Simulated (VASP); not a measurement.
# Hg (C2/c) in VASP: single point with r2SCAN

Aim: the single point of Hg with r2SCAN.

Program: VASP 6.6.1. These are calculated values, not measurements. Logs are shortened: lines on timing, memory, paths and dates and some standing lists are left out, and cuts for length are marked.

### 1 The cell of the first run

Symmetry: C2/c, No. 15, monoclinic system. Conventional cell: a = 3.047 Å, b = 7.885 Å, c = 4.252 Å, α = 90.00°, β = 105.42°, γ = 90.00°. Within 3.9 Å of Hg (site symmetry 2) lie 10 Hg at 2.94 to 3.81 Å.

### 2 Single point, r2SCAN (24.62 Å³/atom)

POSCAR

```
Hg
1.0
   -2.7351911466      2.8402698391      1.5216466527
    2.8402698391     -2.7351911466      1.5216466527
    2.8562435938      2.8562435938     -1.3291948350
Hg
2
Direct
    0.0038292381      0.9961707619      0.0000000000
    0.7461707619      0.2538292381      0.5000000000
```

INCAR.step1

```
SYSTEM = Hg
PREC = Accurate
ENCUT = 520
ISMEAR = -1
SIGMA = 0.1
LREAL = .FALSE.
LASPH = .TRUE.
NELM = 100
NBANDS = 19
GGA = PE
ALGO = Normal
EDIFF = 1E-4
LWAVE = .TRUE.
LCHARG = .FALSE.
```

INCAR.step2

```
SYSTEM = Hg
PREC = Accurate
ENCUT = 520
EDIFF = 1E-7
ISMEAR = -1
SIGMA = 0.1
LREAL = .FALSE.
LASPH = .TRUE.
NELM = 100
ALGO = Normal
ISIF = 2
LWAVE = .FALSE.
LCHARG = .FALSE.
METAGGA = R2SCAN
LMIXTAU = .TRUE.
NBANDS = 19
ISTART = 1
```

KPOINTS

```
Automatic mesh
0
G
  13 13 9
  0 0 0
```

Potentials or basis: VASP PAW PBE potentials, release 64 (Hg).

On the command line:

```bash
$ cat potpaw_PBE.64/Hg/POTCAR > POTCAR
$ cp INCAR.step1 INCAR
$ mpirun -np 1 vasp_std > vasp.out
$ cp INCAR.step2 INCAR
$ mpirun -np 1 vasp_std > vasp.out
```

OUTCAR:

```text
SYSTEM = Hg
   PREC = Accurate
   ENCUT = 520
   EDIFF = 1E-7
   ISMEAR = -1
   LREAL = .FALSE.
   LASPH = .TRUE.
   NELM = 100
   ISIF = 2
   METAGGA = R2SCAN
   ISTART = 1

 ion  position               nearest neighbor table
   1  0.004  0.996  0.000-   2 2.94   2 2.94   2 2.96   2 2.96   2 3.50   2 3.50   2 3.81   2 3.81

   2  0.746  0.254  0.500-   1 2.94   1 2.94   1 2.96   1 2.96   1 3.50   1 3.50   1 3.81   1 3.81

  LATTYP: Found a base centered monoclinic cell.
 ALAT       =     3.0469192976
 B/A-ratio  =     2.5878245442
 C/A-ratio  =     1.3956433674
 COS(beta)  =    -0.2658743003

  Lattice vectors:

 A1 = (  -2.7351911466,   2.8402698391,   1.5216466527)
 A2 = (   2.8402698391,  -2.7351911466,   1.5216466527)
 A3 = (   2.8562435938,   2.8562435938,  -1.3291948350)

Analysis of symmetry for initial positions (statically):
=====================================================================
 Subroutine PRICEL returns:
 Original cell was already a primitive cell.

 Routine SETGRP: Setting up the symmetry group for a
 base centered monoclinic supercell.

 Subroutine GETGRP returns: Found  4 space group operations
 (whereof  2 operations were pure point group operations)
 out of a pool of  4 trial point group operations.

The static configuration has the point symmetry C_2 .
 The point group associated with its full space group is C_2h.

Analysis of symmetry for dynamics (positions and initial velocities):
=====================================================================
 Subroutine PRICEL returns:
 Original cell was already a primitive cell.

 Routine SETGRP: Setting up the symmetry group for a
 base centered monoclinic supercell.

 Subroutine GETGRP returns: Found  4 space group operations
 (whereof  2 operations were pure point group operations)
 out of a pool of  4 trial point group operations.

The dynamic configuration has the point symmetry C_2 .
 The point group associated with its full space group is C_2h.

 Subroutine INISYM returns: Found  4 space group operations
 (whereof  2 operations are pure point group operations),
 and found     1 'primitive' translations

----------------------------------------------------------------------------------------

                                     Primitive cell

  volume of cell :      49.2428

  direct lattice vectors                    reciprocal lattice vectors
    -2.735191147  2.840269839  1.521646653    -0.014430368  0.164926999  0.323395057
[... 82 lines left out ...]
   LSORBIT =      F    spin-orbit coupling
   LASPH  =      T    aspherical Exc in radial PAW
   ENCUT  =  520.0 eV  38.22 Ry    6.18 a.u.   7.86  7.86  7.91*2*pi/ulx,y,z
   NELM   =    100;   NELMIN=  2; NELMDL=  0     # of ELM steps
   EDIFF  = 0.1E-06   stopping-criterion for ELM
   LREAL  =      F    real-space projection
   EDIFFG = 0.1E-05   stopping-criterion for IOM
   NSW    =      0    number of steps for IOM
   IBRION =     -1    ionic relax: 0-MD 1-quasi-New 2-CG
   NFREE  =      0    steps in history (QN), initial steepest desc. (CG)
   ISIF   =      2    stress and relaxation
   ISYM   =      2    0-nonsym 1-usesym 2-fastsym
   POTIM  = 0.5000    time-step for ionic-motion
   TEBEG  =    0.0;   TEEND  =   0.0 temperature during run
   PSTRESS=    0.0 pullay stress
   NELECT =      24.0000    total number of electrons
   NUPDOWN=      -1.0000    fix difference up-down
   EMIN   =  10.00;   EMAX   =-10.00  energy-range for DOS
   EFERMI =   0.00;   METHOD = LEGACY
   ISMEAR =    -1;   SIGMA  =   0.10  broadening in eV -4-tet -1-fermi 0-gaus
   EFERMI_NEDOS =   21; number of points for ismear=-14 and -15
   IALGO  =     38    algorithm
   IMIX   =      4    mixing-type and parameters
     AMIX     =   0.40;   BMIX     =  1.00
     AMIX_MAG =   1.60;   BMIX_MAG =  1.00
  volume/ion in A,a.u.               =      24.62       166.15
  Fermi-wavevector in a.u.,A,eV,Ry     =   1.288342  2.434613 22.583277  1.659824
  Thomas-Fermi vector in A             =   2.420301
   LORBIT       =      0    0 simple, 1 ext, 2 COOP (PROOUT), +10 PAW based schemes
   METAGGA = R2SCAN    functional components
   LHFCALC =     F    Hartree Fock is set to
   AEXX    =    0.0000 exact exchange contribution
   IVDW    =     0    specifies the selected vdW correction
   LEPSILON=     F    determine dielectric tensor
   LRPA    =     F    only Hartree local field effects (RPA)
 non-spin polarized calculation
  energy-cutoff  :      520.00
  volume of cell :       49.24
 maximum number of plane-waves:      1347
   NGX = 15   NGY = 15   NGZ = 15

 number of electron      24.0000003 magnetization

 Free energy of the ion-electron system (eV)
  ---------------------------------------------------
  ext. energy  EPLUGINS =         0.00000000
  ---------------------------------------------------
  free energy    TOTEN  =       -98.66862936 eV

  energy without entropy =      -98.65124810  energy(sigma->0) =      -98.65993873

 E-fermi :   2.5060     XC(G=0): -11.2017

 val. band max:        2.5050737503   @ k =  -0.3077   0.3077   0.4444
 cond. band min:       2.5066634798   @ k =  -0.2308   0.3846   0.2222
 fundamental gap:      0.0015897296
 Fermi energy:         2.5059808180

 k-point     1 :       0.0000    0.0000    0.0000
  band No.  band energies     occupation
      1      -6.7483      2.00000
      2      -6.0426      2.00000
      3      -5.9390      2.00000
      4      -5.7607      2.00000
      5      -5.6136      2.00000
      6      -4.3725      2.00000
[... 505 lines left out ...]
      6      -4.8032      2.00000
[... 11 lines left out ...]
     18      12.7233      0.00000
     19      15.9517      0.00000

 [... further k-points ...]

------------------------ aborting loop because EDIFF is reached ----------------------------------------

  FORCE on cell =-STRESS in cart. coord.  units (eV):
  Direction    XX          YY          ZZ          XY          YZ          ZX
  --------------------------------------------------------------------------------------
  -------------------------------------------------------------------------------------
  Total        1.2035449      1.2035449      0.9974413      0.0109332     -0.0013194     -0.0013194
  in kB       39.1588778     39.1588778     32.4530314      0.3557253     -0.0429287     -0.0429282
  external PRESSURE =      36.9235957 kB  Pullay stress =       0.0000000 kB

 VOLUME and BASIS-vectors are now :
 -----------------------------------------------------------------------------
  energy-cutoff  :      520.00
  volume of cell :       49.24
      direct lattice vectors                 reciprocal lattice vectors
    -2.735191147  2.840269839  1.521646653    -0.014430368  0.164926999  0.323395057
     2.840269839 -2.735191147  1.521646653     0.164926999 -0.014430368  0.323395057
     2.856243594  2.856243594 -1.329194835     0.172286778  0.172286778 -0.011897420

 POSITION                                       TOTAL-FORCE (eV/Angst)
 -----------------------------------------------------------------------------------
      2.81892     -2.71384      1.52165        -0.008460      0.008460     -0.000000
      0.10815      2.85318      0.85705         0.008460     -0.008460      0.000000
 -----------------------------------------------------------------------------------
    total drift:                               -0.000000      0.000000      0.000000

  FREE ENERGIE OF THE ION-ELECTRON SYSTEM (eV)
  ---------------------------------------------------
  free  energy   TOTEN  =       -98.6686293575 eV

  energy  without entropy=      -98.6512481014  energy(sigma->0) =      -98.65993873
```

Run time: 6.1 min. Hardware: 1 thread of Intel Xeon 6975P-C (Granite Rapids), shared host; peak memory 0.42 GiB.

Results:

* Free energy: -98.6686 eV
* Pressure: 3.7 GPa
* Largest force: 0.012 eV/Å
* Band gap on the k mesh: zero (bands 12 and 13 overlap by 4.38 eV)

Forces in eV/Å, atoms in the order of the input:
```
Hg  -0.008  0.008  0.000
Hg   0.008 -0.008  0.000
```

Stress tensor (GPa, compression positive):
```
3.92 0.04 0.00
0.04 3.92 0.00
0.00 0.00 3.25
```

Caveat: the cell stands under pressure; the PAW data sets were made with another functional, which shifts forces and pressure a little; spin-orbit coupling is left out, which moves the levels of the heavy elements.
